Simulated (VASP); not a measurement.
# B24N23 (a cell with a defect) in VASP: single point with PBE

Aim: the single point of B24N23 (a cell with a defect) with PBE.

Everything below comes from runs of VASP 6.6.1. Logs are shortened: lines on timing, memory, paths and dates and some standing lists are left out, and cuts for length are marked.

### 1 The cell of the first run

The cell holds a defect, 47 atoms: a = 8.361 Å, b = 8.702 Å, c = 8.702 Å, α = 120.00°, β = 90.00°, γ = 90.00°.

### 2 Single point, PBE, collinear spin (atoms taken out, then relaxed in part)

Contents of INCAR:

```
SYSTEM = B24N23
PREC = Accurate
ENCUT = 520
EDIFF = 1E-7
ISMEAR = 0
SIGMA = 0.01
LREAL = Auto
LASPH = .TRUE.
NELM = 150
ALGO = Normal
ISIF = 2
LWAVE = .FALSE.
LCHARG = .TRUE.
ISPIN = 2
MAGMOM = 0 0 0 0 0 0 0 0 0 0 0 0 1 0 1 0 0 0 0 0 0 1 0 0 0 0 0 0 0 0 0 0 0 0 0 0 0 0 0 0 0 0 0 0 0 0 0
LORBIT = 11
GGA = PE
LVHAR = .TRUE.
NBANDS = 126
KPAR = 2
NCORE = 2
```

Contents of KPOINTS:

```
Automatic mesh
0
G
  2 2 2
  0 0 0
```

Contents of POSCAR:

```
B24N23
1.0
    0.0000000000      0.0000000000      8.3612182313
    7.5364148001     -4.3511511137      0.0000000000
    0.0000000001      8.7023022272      0.0000000000
B N
24 23
Direct
    0.0000000000      0.1666666667      0.3332329626
    0.0000000000      0.6666395814      0.3333031884
    0.0000000000      0.4998892347      0.4998892347
    0.0000000000      0.3333031884      0.6666395814
    0.0000000000      0.1666666667      0.8334440987
    0.0000000000      0.0000301450      0.5000030597
    0.0000000000      0.8333302736      0.6666937519
    0.0000000000      0.6666937519      0.8333302736
    0.0000000000      0.5000030597      0.0000301450
    0.0000000000      0.3332329626      0.1666666667
    0.0000000000      0.0001003708      0.0001003708
    0.0000000000      0.8334440987      0.1666666667
    0.5000000000      0.0120880058      0.1666666667
    0.5000000000      0.5013535027      0.1666666667
    0.5000000000      0.3212453275      0.3212453275
    0.5000000000      0.1666666667      0.5013535027
    0.5000000000      0.0006196609      0.6703692170
    0.5000000000      0.8364162227      0.3327136724
    0.5000000000      0.6629641164      0.4969171106
    0.5000000000      0.4969171106      0.6629641164
    0.5000000000      0.3327136724      0.8364162227
    0.5000000000      0.1666666667      0.0120880058
    0.5000000000      0.8319798307      0.8319798307
    0.5000000000      0.6703692170      0.0006196609
    0.0000000000     -0.0000146099      0.1666666667
    0.0000000000      0.4999932703      0.1666666667
    0.0000000000      0.3333479432      0.3333479432
    0.0000000000      0.1666666667      0.4999932703
    0.0000000000     -0.0000002546      0.6666693727
    0.0000000000      0.8333362939      0.3333335879
    0.0000000000      0.6666639606      0.4999970394
    0.0000000000      0.4999970394      0.6666639606
    0.0000000000      0.3333335879      0.8333362939
    0.0000000000      0.1666666667     -0.0000146099
    0.0000000000      0.8333400630      0.8333400630
    0.0000000000      0.6666693727     -0.0000002546
    0.5000000000      0.6688975005      0.1666666667
    0.5000000000      0.4931090031      0.3282107861
    0.5000000000      0.3282107861      0.4931090031
    0.5000000000      0.1666666667      0.6688975005
    0.5000000000      0.0051225472      0.3315648836
    0.5000000000      0.8333333333      0.5000000000
    0.5000000000      0.6644358328      0.6644358328
    0.5000000000      0.5000000000      0.8333333333
    0.5000000000      0.3315648836      0.0051225472
    0.5000000000      0.0017684497      0.8402243302
    0.5000000000      0.8402243302      0.0017684497
```

Potentials or basis: VASP PAW PBE potentials, release 64 (B, N).

Command:

```console
> cat potpaw_PBE.64/B/POTCAR potpaw_PBE.64/N/POTCAR > POTCAR
> mpirun -np 4 vasp_std > vasp.out
```

OUTCAR:

```text
SYSTEM = B24N23
   PREC = Accurate
   ENCUT = 520
   EDIFF = 1E-7
   ISMEAR = 0
   LREAL = Auto
   LASPH = .TRUE.
   NELM = 150
   ISIF = 2
   ISPIN = 2
   LORBIT = 11
   GGA = PE

 ion  position               nearest neighbor table
   1  0.000  0.167  0.333-  27 1.45  25 1.45  28 1.45
   2  0.000  0.667  0.333-  26 1.45  30 1.45  31 1.45
   3  0.000  0.500  0.500-  27 1.45  31 1.45  32 1.45
   4  0.000  0.333  0.667-  28 1.45  33 1.45  32 1.45
   5  0.000  0.167  0.833-  34 1.45  33 1.45  29 1.45
   6  0.000  0.000  0.500-  28 1.45  29 1.45  30 1.45
   7  0.000  0.833  0.667-  35 1.45  31 1.45  29 1.45
   8  0.000  0.667  0.833-  35 1.45  32 1.45  36 1.45
   9  0.000  0.500  0.000-  26 1.45  36 1.45  33 1.45
  10  0.000  0.333  0.167-  27 1.45  34 1.45  26 1.45
  11  0.000  0.000  0.000-  34 1.45  25 1.45  35 1.45
  12  0.000  0.833  0.167-  25 1.45  30 1.45  36 1.45
  13  0.500  0.012  0.167-  41 1.47  47 1.47
  14  0.500  0.501  0.167-  38 1.44  45 1.44  37 1.46
  15  0.500  0.321  0.321-  38 1.47  39 1.47
  16  0.500  0.167  0.501-  39 1.44  41 1.44  40 1.46
  17  0.500  0.001  0.670-  40 1.45  42 1.47  46 1.47
[... 28 lines left out ...]
  46  0.500  0.002  0.840-  23 1.44  22 1.47  17 1.47
  47  0.500  0.840  0.002-  23 1.44  13 1.47  24 1.47

  LATTYP: Found a hexagonal cell.
 ALAT       =     8.7023022272
 C/A-ratio  =     0.9608053148

  Lattice vectors:

 A1 = (   7.5364148001,  -4.3511511137,   0.0000000000)
 A2 = (   0.0000000001,   8.7023022272,   0.0000000000)
 A3 = (   0.0000000000,   0.0000000000,   8.3612182313)

Analysis of symmetry for initial positions (statically):
=====================================================================
 Subroutine PRICEL returns:
 Original cell was already a primitive cell.

 Routine SETGRP: Setting up the symmetry group for a
 hexagonal supercell.

 Subroutine GETGRP returns: Found 12 space group operations
 (whereof  4 operations were pure point group operations)
 out of a pool of 24 trial point group operations.

The static configuration has the point symmetry C_2v.
 The point group associated with its full space group is D_3h.

Analysis of symmetry for dynamics (positions and initial velocities):
=====================================================================
 Subroutine PRICEL returns:
 Original cell was already a primitive cell.

 Routine SETGRP: Setting up the symmetry group for a
 hexagonal supercell.

 Subroutine GETGRP returns: Found 12 space group operations
 (whereof  4 operations were pure point group operations)
 out of a pool of 24 trial point group operations.

The dynamic configuration has the point symmetry C_2v.
 The point group associated with its full space group is D_3h.

Analysis of structural, dynamic, and magnetic symmetry:
=====================================================================
 Subroutine PRICEL returns:
 Original cell was already a primitive cell.

 Routine SETGRP: Setting up the symmetry group for a
 hexagonal supercell.

 Subroutine GETGRP returns: Found 12 space group operations
 (whereof  4 operations were pure point group operations)
 out of a pool of 24 trial point group operations.

The overall configuration has the point symmetry C_2v.
 The point group associated with its full space group is D_3h.

 Subroutine INISYM returns: Found 12 space group operations
 (whereof  4 operations are pure point group operations),
 and found     1 'primitive' translations

----------------------------------------------------------------------------------------

                                     Primitive cell

  volume of cell :     548.3635

  direct lattice vectors                    reciprocal lattice vectors
     0.000000000  0.000000000  8.361218231     0.000000000  0.000000000  0.119599797
     7.536414800 -4.351151114  0.000000000     0.132689087 -0.000000000  0.000000000
     0.000000000  8.702302227  0.000000000     0.066344544  0.114912120  0.000000000

  length of vectors
     8.361218231  8.702302227  8.702302227     0.119599797  0.132689087  0.132689087

  position of ions in fractional coordinates (direct lattice)
     0.000000000  0.166666667  0.333232963
     0.000000000  0.666639581  0.333303188
[... 131 lines left out ...]
   dimension x,y,z NGX =    64 NGY =   70 NGZ =   70
   dimension x,y,z NGXF=   128 NGYF=  140 NGZF=  140
   ions per type =              24  23
   NGX,Y,Z   is equivalent  to a cutoff of  12.73, 13.37, 13.37 a.u.
   NGXF,Y,Z  is equivalent  to a cutoff of  25.45, 26.75, 26.75 a.u.
 SYSTEM =  B24N23
   PREC   = accura    normal or accurate (medium, high low for compatibility)
   ISTART =      0    job   : 0-new  1-cont  2-samecut
   ICHARG =      2    charge: 1-file 2-atom 10-const
   ISPIN  =      2    spin polarized calculation?
   LNONCOLLINEAR =      F non collinear calculations
   LSORBIT =      F    spin-orbit coupling
   LASPH  =      T    aspherical Exc in radial PAW
   ENCUT  =  520.0 eV  38.22 Ry    6.18 a.u.  15.55 16.18 16.18*2*pi/ulx,y,z
   NELM   =    150;   NELMIN=  2; NELMDL= -5     # of ELM steps
   EDIFF  = 0.1E-06   stopping-criterion for ELM
   LREAL  =      T    real-space projection
   EDIFFG = 0.1E-05   stopping-criterion for IOM
   NSW    =      0    number of steps for IOM
   IBRION =     -1    ionic relax: 0-MD 1-quasi-New 2-CG
   NFREE  =      0    steps in history (QN), initial steepest desc. (CG)
   ISIF   =      2    stress and relaxation
   ISYM   =      2    0-nonsym 1-usesym 2-fastsym
   POTIM  = 0.5000    time-step for ionic-motion
   TEBEG  =    0.0;   TEEND  =   0.0 temperature during run
   PSTRESS=    0.0 pullay stress
   NELECT =     187.0000    total number of electrons
   NUPDOWN=      -1.0000    fix difference up-down
   EMIN   =  10.00;   EMAX   =-10.00  energy-range for DOS
   EFERMI =   0.00;   METHOD = LEGACY
   ISMEAR =     0;   SIGMA  =   0.01  broadening in eV -4-tet -1-fermi 0-gaus
   EFERMI_NEDOS =   21; number of points for ismear=-14 and -15
   IALGO  =     38    algorithm
   IMIX   =      4    mixing-type and parameters
     AMIX     =   0.40;   BMIX     =  1.00
     AMIX_MAG =   1.60;   BMIX_MAG =  1.00
  volume/ion in A,a.u.               =      11.67        78.73
  Fermi-wavevector in a.u.,A,eV,Ry     =   1.143754  2.161381 17.798769  1.308173
  Thomas-Fermi vector in A             =   2.280448
   LORBIT       =     11    0 simple, 1 ext, 2 COOP (PROOUT), +10 PAW based schemes
   GGA     = PE    functional components
   LHFCALC =     F    Hartree Fock is set to
   AEXX    =    0.0000 exact exchange contribution
   IVDW    =     0    specifies the selected vdW correction
   LEPSILON=     F    determine dielectric tensor
   LRPA    =     F    only Hartree local field effects (RPA)
 spin polarized calculation
 Gauss-broadening in eV      SIGMA  =   0.01
  energy-cutoff  :      520.00
  volume of cell :      548.36
 maximum number of plane-waves:     14827
 NGX is ok and might be reduce to    64

 number of electron     186.9999979 magnetization       1.0000497

 Free energy of the ion-electron system (eV)
  ---------------------------------------------------
  ext. energy  EPLUGINS =         0.00000000
  ---------------------------------------------------
  free energy    TOTEN  =      -406.41440817 eV

  energy without entropy =     -406.41440817  energy(sigma->0) =     -406.41440817

 E-fermi :   3.5187     XC(G=0):  -8.5348

 val. band max:        3.4829188607   @ k =   0.0000   0.0000   0.0000
 cond. band min:       3.5558706572   @ k =   0.5000   0.5000   0.0000
 fundamental gap:      0.0729517965
 Fermi energy:         3.5186693952

 spin component 1

 k-point     1 :       0.0000    0.0000    0.0000
  band No.  band energies     occupation
      1     -17.0846      1.00000
      2     -17.0410      1.00000
      3     -15.7627      1.00000
      4     -15.7627      1.00000
      5     -15.6850      1.00000
      6     -15.6850      1.00000
[... 421 lines left out ...]
    104       6.2516      0.00000
    105       6.4209      0.00000
 Fermi energy:         3.5186693952

 spin component 2

 k-point     1 :       0.0000    0.0000    0.0000
  band No.  band energies     occupation
      1     -17.0733      1.00000
      2     -17.0341      1.00000
      3     -15.7412      1.00000
      4     -15.7412      1.00000
      5     -15.6724      1.00000
      6     -15.6724      1.00000
[... 421 lines left out ...]
    104       6.2942      0.00000
    105       6.5739      0.00000
 [bands above 105 left out]

------------------------ aborting loop because EDIFF is reached ----------------------------------------

  FORCE on cell =-STRESS in cart. coord.  units (eV):
  Direction    XX          YY          ZZ          XY          YZ          ZX
  --------------------------------------------------------------------------------------
  -------------------------------------------------------------------------------------
  Total      -14.5613573    -14.5613573     -0.2464542      0.0000000      0.0000000      0.0000000
  in kB      -42.5445493    -42.5445493     -0.7200759      0.0000000      0.0000000      0.0000000
  external PRESSURE =     -28.6030581 kB  Pullay stress =       0.0000000 kB

 VOLUME and BASIS-vectors are now :
 -----------------------------------------------------------------------------
  energy-cutoff  :      520.00
  volume of cell :      548.36
      direct lattice vectors                 reciprocal lattice vectors
     0.000000000  0.000000000  8.361218231     0.000000000  0.000000000  0.119599797
     7.536414800 -4.351151114  0.000000000     0.132689087 -0.000000000  0.000000000
     0.000000000  8.702302227  0.000000000     0.066344544  0.114912120  0.000000000

 POSITION                                       TOTAL-FORCE (eV/Angst)
 -----------------------------------------------------------------------------------
      1.25607      2.17470      0.00000         0.000000      0.000346     -0.000000
      5.02407     -0.00014      0.00000         0.000227      0.000188     -0.000000
      3.76737      2.17509      0.00000         0.000207      0.000120     -0.000000
      2.51191      4.35105      0.00000         0.000277      0.000102     -0.000000
      1.25607      6.52769      0.00000        -0.000000     -0.000239     -0.000000
      0.00023      4.35105      0.00000        -0.000277      0.000102     -0.000000
[... 39 lines left out ...]
      0.01333      7.30419      4.18061        -0.004071     -0.006880      0.000000
      6.33228     -3.64055      4.18061        -0.007994     -0.000086      0.000000
 -----------------------------------------------------------------------------------
    total drift:                               -0.000030     -0.000014      0.000000

  FREE ENERGIE OF THE ION-ELECTRON SYSTEM (eV)
  ---------------------------------------------------
  free  energy   TOTEN  =      -406.4144081692 eV

  energy  without entropy=     -406.4144081671  energy(sigma->0) =     -406.41440817

 total charge

# of ion       s       p       d       tot
------------------------------------------
    1        0.740   1.413   0.000   2.153
    2        0.740   1.414   0.000   2.154
    3        0.740   1.414   0.000   2.154
    4        0.740   1.414   0.000   2.154
    5        0.740   1.414   0.000   2.154
    6        0.740   1.414   0.000   2.154
[... 39 lines left out ...]
   46        1.221   2.756   0.000   3.977
   47        1.221   2.756   0.000   3.977
--------------------------------------------------
tot         45.597  96.866   0.000 142.464

 magnetization (x)

# of ion       s       p       d       tot
------------------------------------------
    1        0.000  -0.000   0.000  -0.000
    2       -0.000   0.000   0.000   0.000
    3       -0.000   0.000   0.000   0.000
    4       -0.000   0.000   0.000   0.000
    5       -0.000   0.000   0.000   0.000
    6       -0.000   0.000   0.000   0.000
[... 39 lines left out ...]
   46       -0.001  -0.004   0.000  -0.005
   47       -0.001  -0.004   0.000  -0.005
--------------------------------------------------
tot          0.027   0.391   0.000   0.418
```

It took 12 min on 4 MPI ranks of Oxide Virtual Turin-like, shared host; peak memory 0.63 GiB.

Results:

* Free energy: -406.4144 eV
* Pressure: -2.9 GPa
* Largest force: 0.024 eV/Å
* Band gap on the k mesh: 0.07 eV
* Net moment: 1.00 μB per cell
* Site moments: B -0.00, +0.00, +0.10, +0.03, +0.01 (each value once); N +0.00, -0.01, -0.00 (each value once) μB
* Valence electrons inside the program's atomic spheres: B 2.15, 1.85, 2.17, 2.10 (each value once); N 4.01, 4.00, 3.98, 3.97 (each value once)

Forces in eV/Å, atoms in the order of the input:
```
B    0.000  0.000  0.000
B    0.000  0.000  0.000
B    0.000  0.000  0.000
B    0.000  0.000  0.000
B    0.000  0.000  0.000
B    0.000  0.000  0.000
B    0.000  0.000  0.000
B    0.000  0.000  0.000
B    0.000  0.000  0.000
B    0.000  0.000  0.000
B    0.000  0.000  0.000
B    0.000  0.000  0.000
B    0.021 -0.012  0.000
B   -0.004  0.002  0.000
B   -0.021 -0.012  0.000
B    0.000 -0.004  0.000
B    0.000 -0.001  0.000
B   -0.001  0.000  0.000
B    0.001  0.000  0.000
B    0.001  0.000  0.000
B    0.000 -0.001  0.000
B    0.000  0.024  0.000
B    0.004  0.002  0.000
B   -0.001  0.000  0.000
N    0.000  0.000  0.000
N    0.000  0.000  0.000
N    0.000  0.000  0.000
N    0.000  0.000  0.000
N    0.000  0.000  0.000
N    0.000  0.000  0.000
N    0.000  0.000  0.000
N    0.000  0.000  0.000
N    0.000  0.000  0.000
N    0.000  0.000  0.000
N    0.000  0.000  0.000
N    0.000  0.000  0.000
N   -0.002  0.001  0.000
N    0.008  0.000  0.000
N    0.004  0.007  0.000
N    0.000 -0.002  0.000
N   -0.004  0.007  0.000
N    0.000  0.000  0.000
N    0.002  0.001  0.000
N    0.000  0.000  0.000
N    0.004 -0.007  0.000
N   -0.004 -0.007  0.000
N   -0.008  0.000  0.000
```

Levels at points of the mesh, in eV from the valence-band top:
Spin up:
| k point | band 92 | band 93 | band 94 | band 95 | band 96 | band 97 |
| --- | --- | --- | --- | --- | --- | --- |
| (0.00, 0.00, 0.00) | -2.93 | -2.93 | 0.00 | 1.35 | 1.35 | 1.42 |
| (0.50, 0.00, 0.00) | -2.93 | -2.93 | -0.06 | 1.37 | 1.37 | 1.43 |
| (0.00, 0.50, 0.00) | -3.45 | -3.45 | -0.50 | 1.19 | 1.31 | 1.61 |
| (0.50, 0.50, 0.00) | -3.47 | -3.46 | -0.56 | 1.28 | 1.34 | 1.65 |
Spin down:
| k point | band 89 | band 90 | band 91 | band 92 | band 93 | band 94 | band 95 | band 96 | band 97 | band 98 |
| --- | --- | --- | --- | --- | --- | --- | --- | --- | --- | --- |
| (0.00, 0.00, 0.00) | -3.80 | -3.43 | -3.09 | -2.93 | -2.93 | 0.61 | 1.51 | 1.58 | 1.58 | 1.67 |
| (0.50, 0.00, 0.00) | -3.82 | -3.44 | -3.08 | -2.92 | -2.92 | 0.54 | 1.61 | 1.61 | 1.67 | 1.67 |
| (0.00, 0.50, 0.00) | -3.93 | -3.82 | -3.61 | -3.45 | -3.45 | 0.14 | 1.47 | 1.63 | 1.70 | 1.80 |
| (0.50, 0.50, 0.00) | -4.03 | -3.86 | -3.58 | -3.47 | -3.45 | 0.07 | 1.61 | 1.67 | 1.77 | 1.88 |

Caveat: the cell differs from its parent crystal (atoms taken out, then relaxed in part).
